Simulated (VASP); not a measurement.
# KTaO3 (Pm-3m) in VASP: phonons with PBE+D3(BJ)

Aim: the phonons of KTaO3 with PBE+D3(BJ).

All numbers are computed with VASP 6.6.1; they aren't measurements. Logs are shortened: lines on timing, memory, paths and dates and some standing lists are left out, and cuts for length are marked.

## (1) The cell of the first run

It takes space group Pm-3m (No. 221, cubic). Conventional cell: a = 4.004 Å, b = 4.004 Å, c = 4.004 Å, α = 90.00°, β = 90.00°, γ = 90.00°. Within 3.7 Å of K (site symmetry m-3m) lie 12 O at 2.83 Å and 8 Ta at 3.47 Å. Within 2.7 Å of Ta (site symmetry m-3m) lie 6 O at 2.00 Å. Within 2.7 Å of O (site symmetry 4/mmm) lie 2 Ta at 2.00 Å.

## (2) Phonons, PBE+D3(BJ)

Input file INCAR:

```
ALGO = Normal ; EDIFF = 1E-8
ENCUT = 520 ; GGA = PE
IBRION = 6 ; ISIF = 2
ISMEAR = 0 ; IVDW = 12
LASPH = True ; LCHARG = False
LREAL = False ; LWAVE = False
NBANDS = 27 ; NELM = 60
NFREE = 2 ; NSW = 1
POTIM = 0.015 ; PREC = Accurate
SIGMA = 0.01
```

Input file KPOINTS:

```
k-points
0
Gamma
  8 8 8
```

Input file POSCAR:

```
KTaO3
1.0
    4.0040000000      0.0000000000      0.0000000000
    0.0000000000      4.0040000000      0.0000000000
    0.0000000000      0.0000000000      4.0040000000
K Ta O
1 1 3
Direct
    0.0000000000      0.0000000000      0.0000000000
    0.5000000000      0.5000000000      0.5000000000
    0.5000000000      0.5000000000      0.0000000000
    0.5000000000      0.0000000000      0.5000000000
    0.0000000000      0.5000000000      0.5000000000
```

Potentials or basis: VASP PAW PBE potentials, release 64 (K_sv, Ta_pv, O).

The run is started by

```sh
$ cat potpaw_PBE.64/K_sv/POTCAR potpaw_PBE.64/Ta_pv/POTCAR potpaw_PBE.64/O/POTCAR > POTCAR
$ mpirun -np 1 vasp_std > vasp.out
```

OUTCAR:

```text
EDIFF = 1E-8
   ENCUT = 520
   GGA = PE
   IBRION = 6
   ISIF = 2
   ISMEAR = 0
   IVDW = 12
   LASPH = True
   LREAL = False
   NELM = 60
   NFREE = 2
   NSW = 1
   POTIM = 0.015
   PREC = Accurate
 IVDW          = 12

 ion  position               nearest neighbor table
   1  0.000  0.000  0.000-   3 2.83   4 2.83   5 2.83   4 2.83   5 2.83   3 2.83   5 2.83   5 2.83
                             3 2.83   4 2.83   4 2.83   3 2.83   2 3.47   2 3.47   2 3.47   2 3.47
   2  0.500  0.500  0.500-   3 2.00   4 2.00   5 2.00   3 2.00   4 2.00   5 2.00   1 3.47   1 3.47
                             1 3.47   1 3.47   1 3.47   1 3.47   1 3.47   1 3.47
   3  0.500  0.500  0.000-   2 2.00   2 2.00   1 2.83   1 2.83   1 2.83   1 2.83
   4  0.500  0.000  0.500-   2 2.00   2 2.00   1 2.83   1 2.83   1 2.83   1 2.83
   5  0.000  0.500  0.500-   2 2.00   2 2.00   1 2.83   1 2.83   1 2.83   1 2.83

  LATTYP: Found a simple cubic cell.
 ALAT       =     4.0040000000

  Lattice vectors:

 A1 = (   4.0040000000,   0.0000000000,   0.0000000000)
 A2 = (   0.0000000000,   4.0040000000,   0.0000000000)
 A3 = (   0.0000000000,   0.0000000000,   4.0040000000)

Analysis of symmetry for initial positions (statically):
=====================================================================
 Subroutine PRICEL returns:
 Original cell was already a primitive cell.

 Routine SETGRP: Setting up the symmetry group for a
 simple cubic supercell.

 Subroutine GETGRP returns: Found 48 space group operations
 (whereof 48 operations were pure point group operations)
 out of a pool of 48 trial point group operations.

The static configuration has the point symmetry O_h .

Analysis of symmetry for dynamics (positions and initial velocities):
=====================================================================
 Subroutine PRICEL returns:
 Original cell was already a primitive cell.

 Routine SETGRP: Setting up the symmetry group for a
 simple cubic supercell.

 Subroutine GETGRP returns: Found 48 space group operations
 (whereof 48 operations were pure point group operations)
 out of a pool of 48 trial point group operations.

The dynamic configuration has the point symmetry O_h .

 Subroutine INISYM returns: Found 48 space group operations
 (whereof 48 operations are pure point group operations),
 and found     1 'primitive' translations

----------------------------------------------------------------------------------------

                                     Primitive cell

  volume of cell :      64.1922

  direct lattice vectors                    reciprocal lattice vectors
     4.004000000  0.000000000  0.000000000     0.249750250  0.000000000  0.000000000
     0.000000000  4.004000000  0.000000000     0.000000000  0.249750250  0.000000000
     0.000000000  0.000000000  4.004000000     0.000000000  0.000000000  0.249750250

  length of vectors
     4.004000000  4.004000000  4.004000000     0.249750250  0.249750250  0.249750250

  position of ions in fractional coordinates (direct lattice)
     0.000000000  0.000000000  0.000000000
     0.500000000  0.500000000  0.500000000
     0.500000000  0.500000000  0.000000000
     0.500000000  0.000000000  0.500000000
     0.000000000  0.500000000  0.500000000

  ion indices of the primitive-cell ions
   primitive index   ion index
                 1           1
                 2           2
                 3           3
                 4           4
                 5           5

----------------------------------------------------------------------------------------

 KPOINTS: k-points

Automatic generation of k-mesh.
 Grid dimensions read from file:
 generate k-points for:    8    8    8

 Generating k-lattice:

  Cartesian coordinates                     Fractional coordinates (reciprocal lattice)
     0.031218781  0.000000000  0.000000000     0.125000000  0.000000000  0.000000000
     0.000000000  0.031218781  0.000000000     0.000000000  0.125000000  0.000000000
[... 46 lines left out ...]
   NGX,Y,Z   is equivalent  to a cutoff of  12.46, 12.46, 12.46 a.u.
   NGXF,Y,Z  is equivalent  to a cutoff of  24.91, 24.91, 24.91 a.u.
 SYSTEM =  unknown system
   PREC   = accura    normal or accurate (medium, high low for compatibility)
   ISTART =      0    job   : 0-new  1-cont  2-samecut
   ICHARG =      2    charge: 1-file 2-atom 10-const
   ISPIN  =      1    spin polarized calculation?
   LNONCOLLINEAR =      F non collinear calculations
   LSORBIT =      F    spin-orbit coupling
   LASPH  =      T    aspherical Exc in radial PAW
   ENCUT  =  520.0 eV  38.22 Ry    6.18 a.u.   7.44  7.44  7.44*2*pi/ulx,y,z
   NELM   =     60;   NELMIN=  2; NELMDL= -5     # of ELM steps
   EDIFF  = 0.1E-07   stopping-criterion for ELM
   LREAL  =      F    real-space projection
   EDIFFG = 0.1E-06   stopping-criterion for IOM
   NSW    =     97    number of steps for IOM
   IBRION =      6    ionic relax: 0-MD 1-quasi-New 2-CG
   NFREE  =      2    steps in history (QN), initial steepest desc. (CG)
   ISIF   =      2    stress and relaxation
   ISYM   =      2    0-nonsym 1-usesym 2-fastsym
   POTIM  = 0.0150    time-step for ionic-motion
   TEBEG  =    0.0;   TEEND  =   0.0 temperature during run
   PSTRESS=    0.0 pullay stress
   NELECT =      38.0000    total number of electrons
   NUPDOWN=      -1.0000    fix difference up-down
   EMIN   =  10.00;   EMAX   =-10.00  energy-range for DOS
   EFERMI =   0.00;   METHOD = LEGACY
   ISMEAR =     0;   SIGMA  =   0.01  broadening in eV -4-tet -1-fermi 0-gaus
   EFERMI_NEDOS =   21; number of points for ismear=-14 and -15
   IALGO  =     38    algorithm
   IMIX   =      4    mixing-type and parameters
     AMIX     =   0.40;   BMIX     =  1.00
     AMIX_MAG =   1.60;   BMIX_MAG =  1.00
  volume/ion in A,a.u.               =      12.84        86.64
  Fermi-wavevector in a.u.,A,eV,Ry     =   1.374597  2.597611 25.708427  1.889516
  Thomas-Fermi vector in A             =   2.500009
   LORBIT       =      0    0 simple, 1 ext, 2 COOP (PROOUT), +10 PAW based schemes
   GGA     = PE    functional components
   LHFCALC =     F    Hartree Fock is set to
   AEXX    =    0.0000 exact exchange contribution
   IVDW    =    12    specifies the selected vdW correction
   LEPSILON=     F    determine dielectric tensor
   LRPA    =     F    only Hartree local field effects (RPA)
 finite differences with symmetry
 non-spin polarized calculation
 Gauss-broadening in eV      SIGMA  =   0.01
  energy-cutoff  :      520.00
  volume of cell :       64.19
 maximum number of plane-waves:      1751
 NGX is ok and might be reduce to    30
   NGX = 15   NGY = 15   NGZ = 15

--------------------------------------- Ionic step        1  -------------------------------------------

 number of electron      37.9999977 magnetization

 Free energy of the ion-electron system (eV)
  ---------------------------------------------------
  ext. energy  EPLUGINS =         0.00000000
  ---------------------------------------------------
  free energy    TOTEN  =       -41.05362249 eV

  energy without entropy =      -41.05362249  energy(sigma->0) =      -41.05362249

------------------------ aborting loop because EDIFF is reached ----------------------------------------

 Edisp (eV)   -1.16641

 E8    (eV) :    -0.5197
[... 335 lines left out ...]
--------------------------------------- Ionic step        9  -------------------------------------------

 number of electron      37.9999977 magnetization

 Free energy of the ion-electron system (eV)
  ---------------------------------------------------
  ext. energy  EPLUGINS =         0.00000000
  ---------------------------------------------------
  free energy    TOTEN  =       -41.05233327 eV

  energy without entropy =      -41.05233327  energy(sigma->0) =      -41.05233327

 E-fermi :   1.7706     XC(G=0): -10.8124

 val. band max:        1.7223825329   @ k =   0.5000   0.5000   0.5000
 cond. band min:       3.8726727553   @ k =   0.0000   0.0000   0.0000
 fundamental gap:      2.1502902224
 Fermi energy:         1.7706492095

 k-point     1 :       0.0000    0.0000    0.0000
  band No.  band energies     occupation
      1     -32.4544      2.00000
      2     -32.4533      2.00000
      3     -32.4533      2.00000
      4     -25.6114      2.00000
      5     -15.7869      2.00000
      6     -15.0848      2.00000
[... 709 lines left out ...]
     26      12.4221      0.00000
     27      12.4669      0.00000

 [... further k-points ...]

------------------------ aborting loop because EDIFF is reached ----------------------------------------

 Edisp (eV)   -1.16641

 E8    (eV) :    -0.5197
[... 28 lines left out ...]
  FREE ENERGIE OF THE ION-ELECTRON SYSTEM (eV)
  ---------------------------------------------------
  free  energy   TOTEN  =       -42.2187435208 eV

  energy  without entropy=      -42.2187435208  energy(sigma->0) =      -42.21874352

 INTERNAL STRAIN TENSORS FROM DISPLACED ATOMS
 ============================================

 INTERNAL STRAIN TENSOR FOR ION    1 for displacements in x,y,z  (eV/Angst):
          X           Y           Z          XY          YZ          ZX
  --------------------------------------------------------------------------------
  x     0.00000     0.00000     0.00000     0.00000     0.00000     0.00000
  y     0.00000     0.00000     0.00000     0.00000     0.00000     0.00000
  z     0.00000     0.00000     0.00000     0.00000     0.00000     0.00000

 INTERNAL STRAIN TENSOR FOR ION    5 for displacements in x,y,z  (eV/Angst):
          X           Y           Z          XY          YZ          ZX
  --------------------------------------------------------------------------------
  x     0.00000     0.00000     0.00000     0.00000     0.00000     0.00000
  y     0.00000     0.00000     0.00000     0.00000     0.00000     0.00000
  z     0.00000     0.00000     0.00000     0.00000     0.00000     0.00000

 Eigenvectors and eigenvalues of the dynamical matrix
 ----------------------------------------------------

   1 f  =   15.877579 THz    99.761773 2PiTHz  529.619035 cm-1    65.664362 meV
             X         Y         Z           dx          dy          dz
      0.000000  0.000000  0.000000     0.004252    0.001886   -0.000000
      2.002000  2.002000  2.002000     0.008083    0.003586    0.000000
      2.002000  2.002000  0.000000     0.361978    0.160601    0.000000
      2.002000  0.000000  2.002000     0.361978   -0.335962    0.000000
      0.000000  2.002000  2.002000    -0.757224    0.160601   -0.000000
[... 105 lines left out ...]
  15 f/i=    0.016203 THz     0.101807 2PiTHz    0.540479 cm-1     0.067011 meV
             X         Y         Z           dx          dy          dz
      0.000000  0.000000  0.000000     0.370622    0.095265   -0.015055
      2.002000  2.002000  2.002000     0.791588    0.203471   -0.032154
      2.002000  2.002000  0.000000     0.239866    0.061656   -0.009743
      2.002000  0.000000  2.002000     0.239866    0.061653   -0.009743
      0.000000  2.002000  2.002000     0.239858    0.061656   -0.009743

 ELASTIC MODULI CONTR FROM IONIC RELAXATION (kBar)
 Direction    XX          YY          ZZ          XY          YZ          ZX
 --------------------------------------------------------------------------------
 XX           0.0000      0.0000      0.0000      0.0000      0.0000      0.0000
 YY           0.0000      0.0000      0.0000      0.0000      0.0000      0.0000
 ZZ           0.0000      0.0000      0.0000      0.0000      0.0000      0.0000
 XY           0.0000      0.0000      0.0000      0.0000      0.0000      0.0000
 YZ           0.0000      0.0000      0.0000      0.0000      0.0000      0.0000
 ZX           0.0000      0.0000      0.0000      0.0000      0.0000      0.0000
 --------------------------------------------------------------------------------
```

It took 15 min on 1 thread of Intel Xeon Platinum 8259CL at 2.50GHz (Skylake/Cascade Lake), shared host; peak memory 0.45 GiB.

What came out:

| Property | Result |
| --- | --- |
| Highest phonon frequency at Γ, LO-TO splitting left out | 530 cm⁻¹ |
| Dispersion energy per atom | -0.233 eV |

Phonon frequencies in cm⁻¹ (negative: imaginary):
```tsv
q point	frequencies
(0.000, 0.000, 0.000)	-1 -1 -1 73 73 73 187 187 187 261 261 261 530 530 530
```

Caveat: spin-orbit coupling is left out, which moves the levels of the heavy elements.
